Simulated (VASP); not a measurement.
# In3Sn2Sb3 (an interface model) in VASP: single point with PBEsol

Aim: the single point of In3Sn2Sb3 (an interface model) with PBEsol.

Everything below comes from runs of VASP 6.6.1. Logs are shortened: lines on timing, memory, paths and dates and some standing lists are left out, and cuts for length are marked.

## Step 1: The cell of the first run

The cell holds layers of an interface, 16 atoms: a = 4.610 Å, b = 6.520 Å, c = 18.486 Å, α = 90.00°, β = 90.00°, γ = 90.00°.

## Step 2: Single point, PBEsol

INCAR

```
PREC = Accurate ; ENCUT = 400
EDIFF = 1E-6 ; ISMEAR = -1
SIGMA = 0.05 ; LREAL = F
LASPH = T ; NELM = 120
ALGO = Normal ; ISIF = 2
LWAVE = F ; LCHARG = F
GGA = PS ; NBANDS = 96
GGA_COMPAT = F
```

KPOINTS

```
regular mesh
0
Gamma
  6 4 2
```

POSCAR

```
In3Sn2Sb3
1.0
    3.2600430000     -3.2600430000      0.0000000000
    0.0000000000      0.0000000000      6.5200850000
  -13.0714916509    -13.0714916509      0.0000000000
In Sn Sb
6 4 6
Direct
    0.0000000000      0.9935080000      0.5013050000
    0.0000000000      0.9906780000      0.7500590000
    0.0000000000      0.0024070000      0.2483640000
    0.5000000000      0.5024210000      0.8776120000
    0.5000000000      0.4906770000      0.3759180000
    0.5000000000      0.4935100000      0.6246710000
    0.0000000000      0.0150110000      0.0024150000
    0.0000000000      0.2637290000      0.1276160000
    0.5000000000      0.5150130000      0.1235600000
    0.5000000000      0.7637310000      0.9983610000
    0.0000000000      0.2497380000      0.8733850000
    0.0000000000      0.2412390000      0.3760730000
    0.0000000000      0.2436850000      0.6259530000
    0.5000000000      0.7412420000      0.7499020000
    0.5000000000      0.7497280000      0.2525910000
    0.5000000000      0.7436840000      0.5000230000
```

Potentials or basis: VASP PAW PBE potentials, release 64 (In_d, Sn_d, Sb).

Run with:

```sh
$ cat potpaw_PBE.64/In_d/POTCAR potpaw_PBE.64/Sn_d/POTCAR potpaw_PBE.64/Sb/POTCAR > POTCAR
$ mpirun -np 1 vasp_std > vasp.out
```

OUTCAR:

```text
PREC = Accurate
   ENCUT = 400
   EDIFF = 1E-6
   ISMEAR = -1
   LREAL = F
   LASPH = T
   NELM = 120
   ISIF = 2
   GGA = PS

 ion  position               nearest neighbor table
   1  0.000  0.994  0.501-  16 2.82  16 2.82  12 2.82  13 2.82
   2  0.000  0.991  0.750-  14 2.82  14 2.82  13 2.83  11 2.84
   3  0.000  0.002  0.248-   8 2.81  12 2.83  15 2.83  15 2.83
   4  0.500  0.502  0.878-  10 2.81  14 2.83  11 2.83  11 2.83
   5  0.500  0.491  0.376-  12 2.82  12 2.82  16 2.83  15 2.84
   6  0.500  0.494  0.625-  13 2.82  13 2.82  14 2.82  16 2.82
[... 8 lines left out ...]
  15  0.500  0.750  0.253-   9 2.83   3 2.83   3 2.83   5 2.84
  16  0.500  0.744  0.500-   1 2.82   1 2.82   6 2.82   5 2.83

  LATTYP: Found a simple orthorhombic cell.
 ALAT       =     4.6103970245
 B/A-ratio  =     1.4142133455
 C/A-ratio  =     4.0096071282

  Lattice vectors:

 A1 = (   3.2600430000,  -3.2600430000,   0.0000000000)
 A2 = (   0.0000000000,   0.0000000000,   6.5200850000)
 A3 = ( -13.0714916509, -13.0714916509,   0.0000000000)

Analysis of symmetry for initial positions (statically):
=====================================================================
 Subroutine PRICEL returns:
 Original cell was already a primitive cell.

 Routine SETGRP: Setting up the symmetry group for a
 simple orthorhombic supercell.

 Subroutine GETGRP returns: Found  2 space group operations
 (whereof  2 operations were pure point group operations)
 out of a pool of  8 trial point group operations.

The static configuration has the point symmetry C_1h.

Analysis of symmetry for dynamics (positions and initial velocities):
=====================================================================
 Subroutine PRICEL returns:
 Original cell was already a primitive cell.

 Routine SETGRP: Setting up the symmetry group for a
 simple orthorhombic supercell.

 Subroutine GETGRP returns: Found  2 space group operations
 (whereof  2 operations were pure point group operations)
 out of a pool of  8 trial point group operations.

The dynamic configuration has the point symmetry C_1h.

 Subroutine INISYM returns: Found  2 space group operations
 (whereof  2 operations are pure point group operations),
 and found     1 'primitive' translations

----------------------------------------------------------------------------------------

                                     Primitive cell

[... 121 lines left out ...]
   IBRION =     -1    ionic relax: 0-MD 1-quasi-New 2-CG
   NFREE  =      0    steps in history (QN), initial steepest desc. (CG)
   ISIF   =      2    stress and relaxation
   ISYM   =      2    0-nonsym 1-usesym 2-fastsym
   POTIM  = 0.5000    time-step for ionic-motion
   TEBEG  =    0.0;   TEEND  =   0.0 temperature during run
   PSTRESS=    0.0 pullay stress
   NELECT =     164.0000    total number of electrons
   NUPDOWN=      -1.0000    fix difference up-down
   EMIN   =  10.00;   EMAX   =-10.00  energy-range for DOS
   EFERMI =   0.00;   METHOD = LEGACY
   ISMEAR =    -1;   SIGMA  =   0.05  broadening in eV -4-tet -1-fermi 0-gaus
   EFERMI_NEDOS =   21; number of points for ismear=-14 and -15
   IALGO  =     38    algorithm
   IMIX   =      4    mixing-type and parameters
     AMIX     =   0.40;   BMIX     =  1.00
     AMIX_MAG =   1.60;   BMIX_MAG =  1.00
  volume/ion in A,a.u.               =      34.73       234.37
  Fermi-wavevector in a.u.,A,eV,Ry     =   1.089964  2.059734 16.164018  1.188022
  Thomas-Fermi vector in A             =   2.226179
   LORBIT       =      0    0 simple, 1 ext, 2 COOP (PROOUT), +10 PAW based schemes
   GGA     = PS    functional components
   LHFCALC =     F    Hartree Fock is set to
   AEXX    =    0.0000 exact exchange contribution
   IVDW    =     0    specifies the selected vdW correction
   LEPSILON=     F    determine dielectric tensor
   LRPA    =     F    only Hartree local field effects (RPA)
 non-spin polarized calculation
  energy-cutoff  :      400.00
  volume of cell :      555.69
 maximum number of plane-waves:     10138
   NGX = 15   NGY = 21   NGZ = 61

 number of electron     164.0000039 magnetization

 Free energy of the ion-electron system (eV)
  ---------------------------------------------------
  ext. energy  EPLUGINS =         0.00000000
  ---------------------------------------------------
  free energy    TOTEN  =       -62.93585929 eV

  energy without entropy =      -62.92899403  energy(sigma->0) =      -62.93242666

 E-fermi :   5.0155     XC(G=0):  -8.8326

 val. band max:        5.0001774285   @ k =   0.0000   0.0000   0.0000
 cond. band min:       5.1632878558   @ k =   0.0000   0.5000   0.0000
 fundamental gap:      0.1631104273
 Fermi energy:         5.0155408600

 k-point     1 :       0.0000    0.0000    0.0000
  band No.  band energies     occupation
      1     -16.5378      2.00000
      2     -16.5372      2.00000
      3     -16.5169      2.00000
      4     -16.4709      2.00000
      5     -16.4482      2.00000
      6     -16.4194      2.00000
[... 2317 lines left out ...]
     93       8.3056      0.00000
     94       8.3123      0.00000
 [bands above 94 left out]

------------------------ aborting loop because EDIFF is reached ----------------------------------------

  FORCE on cell =-STRESS in cart. coord.  units (eV):
  Direction    XX          YY          ZZ          XY          YZ          ZX
  --------------------------------------------------------------------------------------
  -------------------------------------------------------------------------------------
  Total        0.1878915      0.1878915      0.1066683     -0.1662628      0.0001989      0.0001990
  in kB        0.5417339      0.5417339      0.3075490     -0.4793734      0.0005736      0.0005738
  external PRESSURE =       0.4636723 kB  Pullay stress =       0.0000000 kB

 VOLUME and BASIS-vectors are now :
 -----------------------------------------------------------------------------
  energy-cutoff  :      400.00
  volume of cell :      555.69
      direct lattice vectors                 reciprocal lattice vectors
     3.260043000 -3.260043000  0.000000000     0.153372210 -0.153372210  0.000000000
     0.000000000  0.000000000  6.520085000     0.000000000  0.000000000  0.153372234
   -13.071491651-13.071491651  0.000000000    -0.038251182 -0.038251182  0.000000000

 POSITION                                       TOTAL-FORCE (eV/Angst)
 -----------------------------------------------------------------------------------
     -6.55280     -6.55280      6.47776         0.000521      0.000521     -0.002172
     -9.80439     -9.80439      6.45930        -0.001372     -0.001372     -0.000615
     -3.24649     -3.24649      0.01569         0.003937      0.003937     -0.002161
     -9.84168    -13.10172      3.27583        -0.004005     -0.004005     -0.001902
     -3.28379     -6.54383      3.19926         0.001827      0.001827     -0.001163
     -6.53536     -9.79540      3.21773        -0.000576     -0.000576     -0.002381
[... 8 lines left out ...]
     -1.67172     -4.93176      4.88829        -0.005080     -0.005080      0.008802
     -4.90602     -8.16607      4.84888         0.000374      0.000374      0.002042
 -----------------------------------------------------------------------------------
    total drift:                               -0.000010     -0.000010      0.000592

  FREE ENERGIE OF THE ION-ELECTRON SYSTEM (eV)
  ---------------------------------------------------
  free  energy   TOTEN  =       -62.9358592909 eV

  energy  without entropy=      -62.9289940343  energy(sigma->0) =      -62.93242666
```

stdout:

```text
POSCAR found type information on POSCAR InSnSb
 POSCAR found :  3 types and      16 ions
 scaLAPACK will be used
 -----------------------------------------------------------------------------
|                                                                             |
|                                                                             |
|     You enforced a specific xc type in the INCAR file but a different       |
|     I HOPE YOU KNOW WHAT YOU ARE DOING!                                     |
|                                                                             |
 -----------------------------------------------------------------------------

 LDA part: xc-table for (Slater+PW92), standard interpolation
 POSCAR, INCAR and KPOINTS ok, starting setup
 FFT: planning ... GRIDC
 FFT: planning ... GRID_SOFT
 FFT: planning ... GRID
 WAVECAR not read
 entering main loop
```

Run time: 34 min. Hardware: 1 thread of Intel Xeon 8259CL, shared host; peak memory 0.84 GiB.

Results:

```
Free energy   : -62.9359 eV
Pressure      : 0.0 GPa
Largest force : 0.019 eV/Å
```

Forces in eV/Å, atoms in the order of the input:
```
In   0.001  0.001 -0.002
In  -0.001 -0.001 -0.001
In   0.004  0.004 -0.002
In  -0.004 -0.004 -0.002
In   0.002  0.002 -0.001
In  -0.001 -0.001 -0.002
Sn  -0.006 -0.006 -0.017
Sn  -0.001 -0.001  0.009
Sn   0.006  0.006 -0.017
Sn   0.000  0.000  0.009
Sb   0.005  0.005  0.009
Sb  -0.001 -0.001  0.002
Sb   0.000  0.000  0.002
Sb   0.001  0.001  0.002
Sb  -0.005 -0.005  0.009
Sb   0.000  0.000  0.002
```

Caveat: the PAW data sets were made with another functional, which shifts forces and pressure a little; spin-orbit coupling is left out, which moves the levels of the heavy elements.
